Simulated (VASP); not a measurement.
# CoSi8Ni3 in VASP: notebook

Aim: see how the results for CoSi8Ni3 move with the level of theory and the settings. Levels: PBE, LDA. Tasks: single point.

All numbers are computed with VASP 6.6.1; they aren't measurements. Logs are shortened: lines on timing, memory, paths and dates and some standing lists are left out, and cuts for length are marked.

## 1. The cell of the first run

The structure is cubic, space group Pm-3m (No. 221). Conventional cell: a = 5.410 Å, b = 5.410 Å, c = 5.410 Å, α = 90.00°, β = 90.00°, γ = 90.00°. Co (site symmetry m-3m) has 8 Si at 2.32 Å within 3.1 Å. Within 3.1 Å of Si (site symmetry 3m) lie 1 Co at 2.32 Å and 3 Ni at 2.35 Å and 6 Si at 2.68 to 2.73 Å. Within 3.1 Å of Ni (site symmetry 4/mmm) lie 8 Si at 2.35 Å.

## 2. Single point, PBE

INCAR reads:

```
SYSTEM = CoSi8Ni3
PREC     = Accurate       ! precision mode
ENCUT    = 520            ! plane-wave cutoff, eV
EDIFF    = 1E-6           ! SCF threshold, eV
ISMEAR   = 0              ! smearing method
SIGMA    = 0.1            ! smearing width, eV
LREAL    = .FALSE.        ! projectors in reciprocal space
LASPH    = .TRUE.         ! aspherical terms in the spheres
NELM     = 100            ! most SCF steps
ALGO     = Normal         ! electronic algorithm
ISIF     = 2              ! what is computed and relaxed
LWAVE    = .FALSE.        ! write WAVECAR
LCHARG   = .TRUE.         ! write CHGCAR
GGA      = PE             ! functional
LELF     = .TRUE.         ! ELF
LVHAR    = .TRUE.       
NBANDS   = 48             ! bands
```

KPOINTS reads:

```
regular mesh
0
G
  8 8 8
  0 0 0
```

POSCAR reads:

```
CoSi8Ni3
1.0
    5.4096442000      0.0000000000      0.0000000000
    0.0000000000      5.4096442000      0.0000000000
    0.0000000000      0.0000000000      5.4096442000
Co Si Ni
1 8 3
Direct
    0.5000000000      0.5000000000      0.5000000000
    0.7480230000      0.2519770000      0.2519770000
    0.2519770000      0.2519770000      0.7480230000
    0.7480230000      0.7480230000      0.7480230000
    0.2519770000      0.7480230000      0.2519770000
    0.2519770000      0.7480230000      0.7480230000
    0.7480230000      0.7480230000      0.2519770000
    0.2519770000      0.2519770000      0.2519770000
    0.7480230000      0.2519770000      0.7480230000
    0.5000000000      0.0000000000      0.0000000000
    0.0000000000      0.0000000000      0.5000000000
    0.0000000000      0.5000000000      0.0000000000
```

Potentials or basis: VASP PAW PBE potentials, release 64 (Co, Si, Ni).

Launch:

```
$ cat potpaw_PBE.64/Co/POTCAR potpaw_PBE.64/Si/POTCAR potpaw_PBE.64/Ni/POTCAR > POTCAR
$ mpirun -np 1 vasp_std > vasp.out
```

OUTCAR:

```text
SYSTEM = CoSi8Ni3
   PREC = Accurate
   ENCUT = 520
   EDIFF = 1E-6
   ISMEAR = 0
   LREAL = .FALSE.
   LASPH = .TRUE.
   NELM = 100
   ISIF = 2
   GGA = PE

 ion  position               nearest neighbor table
   1  0.500  0.500  0.500-   2 2.32   3 2.32   4 2.32   5 2.32   6 2.32   7 2.32   8 2.32   9 2.32

   2  0.748  0.252  0.252-   1 2.32  10 2.35  12 2.35  11 2.35   7 2.68   8 2.68   9 2.68   8 2.73
                             9 2.73   7 2.73
   3  0.252  0.252  0.748-   1 2.32  10 2.35  12 2.35  11 2.35   6 2.68   8 2.68   9 2.68   8 2.73
                             6 2.73   9 2.73
   4  0.748  0.748  0.748-   1 2.32  10 2.35  12 2.35  11 2.35   6 2.68   7 2.68   9 2.68   9 2.73
                             7 2.73   6 2.73
   5  0.252  0.748  0.252-   1 2.32  10 2.35  12 2.35  11 2.35   6 2.68   7 2.68   8 2.68   8 2.73
                             6 2.73   7 2.73
   6  0.252  0.748  0.748-   1 2.32  10 2.35  12 2.35  11 2.35   3 2.68   4 2.68   5 2.68   5 2.73
                             3 2.73   4 2.73
   7  0.748  0.748  0.252-   1 2.32  10 2.35  12 2.35  11 2.35   2 2.68   4 2.68   5 2.68   2 2.73
                             5 2.73   4 2.73
   8  0.252  0.252  0.252-   1 2.32  10 2.35  12 2.35  11 2.35   2 2.68   3 2.68   5 2.68   3 2.73
                             5 2.73   2 2.73
   9  0.748  0.252  0.748-   1 2.32  10 2.35  12 2.35  11 2.35   2 2.68   3 2.68   4 2.68   2 2.73
                             3 2.73   4 2.73
  10  0.500  0.000  0.000-   2 2.35   3 2.35   4 2.35   5 2.35   6 2.35   7 2.35   8 2.35   9 2.35

  11  0.000  0.000  0.500-   2 2.35   3 2.35   4 2.35   5 2.35   6 2.35   7 2.35   8 2.35   9 2.35

  12  0.000  0.500  0.000-   2 2.35   3 2.35   4 2.35   5 2.35   6 2.35   7 2.35   8 2.35   9 2.35

  LATTYP: Found a simple cubic cell.
 ALAT       =     5.4096442000

  Lattice vectors:

 A1 = (   5.4096442000,   0.0000000000,   0.0000000000)
 A2 = (   0.0000000000,   5.4096442000,   0.0000000000)
 A3 = (   0.0000000000,   0.0000000000,   5.4096442000)

Analysis of symmetry for initial positions (statically):
=====================================================================
 Subroutine PRICEL returns:
 Original cell was already a primitive cell.

 Routine SETGRP: Setting up the symmetry group for a
 simple cubic supercell.

 Subroutine GETGRP returns: Found 48 space group operations
 (whereof 48 operations were pure point group operations)
 out of a pool of 48 trial point group operations.

The static configuration has the point symmetry O_h .

Analysis of symmetry for dynamics (positions and initial velocities):
=====================================================================
 Subroutine PRICEL returns:
 Original cell was already a primitive cell.

 Routine SETGRP: Setting up the symmetry group for a
 simple cubic supercell.

 Subroutine GETGRP returns: Found 48 space group operations
 (whereof 48 operations were pure point group operations)
 out of a pool of 48 trial point group operations.

The dynamic configuration has the point symmetry O_h .

 Subroutine INISYM returns: Found 48 space group operations
 (whereof 48 operations are pure point group operations),
 and found     1 'primitive' translations

----------------------------------------------------------------------------------------

                                     Primitive cell

  volume of cell :     158.3092

  direct lattice vectors                    reciprocal lattice vectors
     5.409644200  0.000000000  0.000000000     0.184855041  0.000000000  0.000000000
     0.000000000  5.409644200  0.000000000     0.000000000  0.184855041  0.000000000
     0.000000000  0.000000000  5.409644200     0.000000000  0.000000000  0.184855041

  length of vectors
     5.409644200  5.409644200  5.409644200     0.184855041  0.184855041  0.184855041

  position of ions in fractional coordinates (direct lattice)
     0.500000000  0.500000000  0.500000000
     0.748023000  0.251977000  0.251977000
     0.251977000  0.251977000  0.748023000
     0.748023000  0.748023000  0.748023000
     0.251977000  0.748023000  0.251977000
     0.251977000  0.748023000  0.748023000
     0.748023000  0.748023000  0.251977000
     0.251977000  0.251977000  0.251977000
     0.748023000  0.251977000  0.748023000
     0.500000000  0.000000000  0.000000000
     0.000000000  0.000000000  0.500000000
     0.000000000  0.500000000  0.000000000

  ion indices of the primitive-cell ions
   primitive index   ion index
                 1           1
                 2           2
                 3           3
                 4           4
                 5           5
                 6           6
                 7           7
                 8           8
                 9           9
                10          10
                11          11
                12          12

----------------------------------------------------------------------------------------

 KPOINTS: regular mesh

Automatic generation of k-mesh.
 Grid dimensions read from file:
 generate k-points for:    8    8    8

 Generating k-lattice:

  Cartesian coordinates                     Fractional coordinates (reciprocal lattice)
     0.023106880  0.000000000  0.000000000     0.125000000  0.000000000  0.000000000
     0.000000000  0.023106880  0.000000000     0.000000000  0.125000000  0.000000000
     0.000000000  0.000000000  0.023106880     0.000000000  0.000000000  0.125000000

  Length of vectors
     0.023106880  0.023106880  0.023106880

  Shift w.r.t. Gamma in fractional coordinates (k-lattice)
     0.000000000  0.000000000  0.000000000

 Subroutine IBZKPT returns following result:
 ===========================================

 Found     35 irreducible k-points:

 Following reciprocal coordinates:
            Coordinates               Weight
  0.000000  0.000000  0.000000      1.000000
  0.125000  0.000000  0.000000      6.000000
  0.250000  0.000000  0.000000      6.000000
  0.375000  0.000000  0.000000      6.000000
  0.500000  0.000000  0.000000      3.000000
  0.125000  0.125000  0.000000     12.000000
[... 16 lines left out ...]
  0.375000  0.375000  0.125000     24.000000
  0.500000  0.375000  0.125000     24.000000
 [... further k-points ...]
   k-points           NKPTS =     35   k-points in BZ     NKDIM =     35   number of bands    NBANDS=     48
   number of dos      NEDOS =    301   number of ions     NIONS =     12
   total plane-waves  NPLWV =  64000
   dimension x,y,z NGX =    40 NGY =   40 NGZ =   40
   dimension x,y,z NGXF=    80 NGYF=   80 NGZF=   80
   ions per type =               1   8   3
   NGX,Y,Z   is equivalent  to a cutoff of  12.29, 12.29, 12.29 a.u.
   NGXF,Y,Z  is equivalent  to a cutoff of  24.59, 24.59, 24.59 a.u.
 SYSTEM =  CoSi8Ni3
   PREC   = accura    normal or accurate (medium, high low for compatibility)
   ISTART =      0    job   : 0-new  1-cont  2-samecut
   ICHARG =      2    charge: 1-file 2-atom 10-const
   ISPIN  =      1    spin polarized calculation?
   LNONCOLLINEAR =      F non collinear calculations
   LSORBIT =      F    spin-orbit coupling
   LASPH  =      T    aspherical Exc in radial PAW
   ENCUT  =  520.0 eV  38.22 Ry    6.18 a.u.  10.06 10.06 10.06*2*pi/ulx,y,z
   NELM   =    100;   NELMIN=  2; NELMDL= -5     # of ELM steps
   EDIFF  = 0.1E-05   stopping-criterion for ELM
   LREAL  =      F    real-space projection
[... 7 lines left out ...]
   TEBEG  =    0.0;   TEEND  =   0.0 temperature during run
   PSTRESS=    0.0 pullay stress
   NELECT =      71.0000    total number of electrons
   NUPDOWN=      -1.0000    fix difference up-down
   EMIN   =  10.00;   EMAX   =-10.00  energy-range for DOS
   EFERMI =   0.00;   METHOD = LEGACY
   ISMEAR =     0;   SIGMA  =   0.10  broadening in eV -4-tet -1-fermi 0-gaus
   EFERMI_NEDOS =   21; number of points for ismear=-14 and -15
   IALGO  =     38    algorithm
   IMIX   =      4    mixing-type and parameters
     AMIX     =   0.40;   BMIX     =  1.00
     AMIX_MAG =   1.60;   BMIX_MAG =  1.00
  volume/ion in A,a.u.               =      13.19        89.03
  Fermi-wavevector in a.u.,A,eV,Ry     =   1.253119  2.368051 21.365320  1.570307
  Thomas-Fermi vector in A             =   2.386987
   LORBIT       =      0    0 simple, 1 ext, 2 COOP (PROOUT), +10 PAW based schemes
   GGA     = PE    functional components
   LHFCALC =     F    Hartree Fock is set to
   AEXX    =    0.0000 exact exchange contribution
   IVDW    =     0    specifies the selected vdW correction
   LEPSILON=     F    determine dielectric tensor
   LRPA    =     F    only Hartree local field effects (RPA)
 non-spin polarized calculation
 Gauss-broadening in eV      SIGMA  =   0.10
  energy-cutoff  :      520.00
  volume of cell :      158.31
 maximum number of plane-waves:      4337
   NGX = 21   NGY = 21   NGZ = 21

 number of electron      71.0000022 magnetization

 Free energy of the ion-electron system (eV)
  ---------------------------------------------------
  ext. energy  EPLUGINS =         0.00000000
  ---------------------------------------------------
  free energy    TOTEN  =       -71.71627038 eV

  energy without entropy =      -71.69741542  energy(sigma->0) =      -71.70684290

 E-fermi :  10.3666     XC(G=0): -11.5859

 val. band max:       10.3238593294   @ k =   0.1250   0.0000   0.0000
 cond. band min:      10.3819013616   @ k =   0.5000   0.1250   0.0000
 fundamental gap:      0.0580420322
 Fermi energy:        10.3665823076

 k-point     1 :       0.0000    0.0000    0.0000
  band No.  band energies     occupation
      1      -3.3588      2.00000
      2       0.6172      2.00000
      3       0.6172      2.00000
      4       0.6172      2.00000
      5       2.4136      2.00000
      6       2.4136      2.00000
[... 39 lines left out ...]
     46      12.8154      0.00000
     47      15.1666      0.00000
[... 1148 lines left out ...]
     46      14.0313      0.00000
     47      14.9894      0.00000

 [... further k-points ...]

 [bands above 47 left out]

------------------------ aborting loop because EDIFF is reached ----------------------------------------

  FORCE on cell =-STRESS in cart. coord.  units (eV):
  Direction    XX          YY          ZZ          XY          YZ          ZX
  --------------------------------------------------------------------------------------
  -------------------------------------------------------------------------------------
  Total        0.0022195      0.0022195      0.0022195      0.0000000      0.0000000      0.0000000
  in kB        0.0224622      0.0224622      0.0224622      0.0000000      0.0000000      0.0000000
  external PRESSURE =       0.0224622 kB  Pullay stress =       0.0000000 kB

 VOLUME and BASIS-vectors are now :
 -----------------------------------------------------------------------------
  energy-cutoff  :      520.00
  volume of cell :      158.31
      direct lattice vectors                 reciprocal lattice vectors
     5.409644200  0.000000000  0.000000000     0.184855041  0.000000000  0.000000000
     0.000000000  5.409644200  0.000000000     0.000000000  0.184855041  0.000000000
     0.000000000  0.000000000  5.409644200     0.000000000  0.000000000  0.184855041

 POSITION                                       TOTAL-FORCE (eV/Angst)
 -----------------------------------------------------------------------------------
      2.70482      2.70482      2.70482        -0.000000      0.000000      0.000000
      4.04654      1.36311      1.36311         0.001127     -0.001127     -0.001127
      1.36311      1.36311      4.04654        -0.001127     -0.001127      0.001127
      4.04654      4.04654      4.04654         0.001127      0.001127      0.001127
      1.36311      4.04654      1.36311        -0.001127      0.001127     -0.001127
      1.36311      4.04654      4.04654        -0.001127      0.001127      0.001127
      4.04654      4.04654      1.36311         0.001127      0.001127     -0.001127
      1.36311      1.36311      1.36311        -0.001127     -0.001127     -0.001127
      4.04654      1.36311      4.04654         0.001127     -0.001127      0.001127
      2.70482      0.00000      0.00000        -0.000000      0.000000      0.000000
      0.00000      0.00000      2.70482        -0.000000      0.000000      0.000000
      0.00000      2.70482      0.00000        -0.000000      0.000000      0.000000
 -----------------------------------------------------------------------------------
    total drift:                               -0.000000      0.000000     -0.000000

  FREE ENERGIE OF THE ION-ELECTRON SYSTEM (eV)
  ---------------------------------------------------
  free  energy   TOTEN  =       -71.7162703772 eV

  energy  without entropy=      -71.6974154220  energy(sigma->0) =      -71.70684290
```

Wall time 4.9 min (1 thread of Intel Xeon Platinum 8259CL at 2.50GHz (Skylake/Cascade Lake), shared host); peak memory 0.39 GiB.

What came out:

```yaml
Free_energy: -71.7163 eV
Pressure: 0.0 GPa
Band_gap_on_the_k_mesh: zero (an odd number of electrons rules out a gap without spin polarisation)
```

Caveat: the run has no spin polarisation. Spin polarisation is off, so any magnetic state and its effect on volume and gap are missing.

(Part 1 of 2 ends here.)
